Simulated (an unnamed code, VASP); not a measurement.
Two plane-wave programs on ScGa2AsP2

```xyz
6
Lattice="4.9275 0.0000 0.0000 0.0000 4.9275 0.0000 0.0000 0.0000 5.3640" Properties=species:S:1:pos:R:3 pbc="T T T"
Sc    0.0000    0.0000    0.0000
Ga    0.0000    0.0000    2.6820
Ga    2.4637    2.4637    0.0000
P     0.0000    2.4637    2.6820
P     2.4637    0.0000    2.6820
As    2.4637    2.4637    2.6820
```

Alike in both runs: functional PBE; k mesh 8 × 8 × 8; occupations gaussian, width 0.1 eV; no spin polarisation.

The unnamed code relaxed the structure, and its values are those at the end. VASP's run is a single point on that final structure, the one shown.

```csv
,VASP,unnamed code
version,VASP 6.6.1,unnamed code
potentials or method,"VASP PAW PBE potentials, release 64 (Sc_sv, Ga_d, P, As)","scalar-relativistic, plane waves, PAW"
plane-wave cutoff (eV),520,420
valence electrons in the cell,52,62
```

|  | VASP | unnamed code | unnamed code less VASP |
| --- | --- | --- | --- |
| gap on the k mesh at the Fermi level (eV) | none | none | - |
| pressure (GPa) | 0.1 | 0.0 | -0.10 |

A gap of «none» marks a metal or a gap that the smearing closes. VASP's potentials hold 52 valence electrons a cell and the unnamed code's 62, so a difference there can come from the potentials and not from the codes.

Run times:

|  | unnamed code | VASP |
| --- | --- | --- |
| wall time | 5.0 min | not given |
| run on | 1 thread | 1 core |
| processor | Intel Xeon at 2.5 GHz (Skylake/Cascade Lake) | Intel Xeon 6975P-C (Granite Rapids) |
| launch command | `dft run input.yaml --threads 1 --pin off --max-ram 2560MiB --backend cpu --events-out ev --progress --plain --runs-dir out` | `mpirun -np 1 vasp_std > vasp.out` |

Each run was timed once on a shared host, so it is rough. The unnamed code's time covers its whole relaxation, of 6 steps. The unnamed code was a development build.
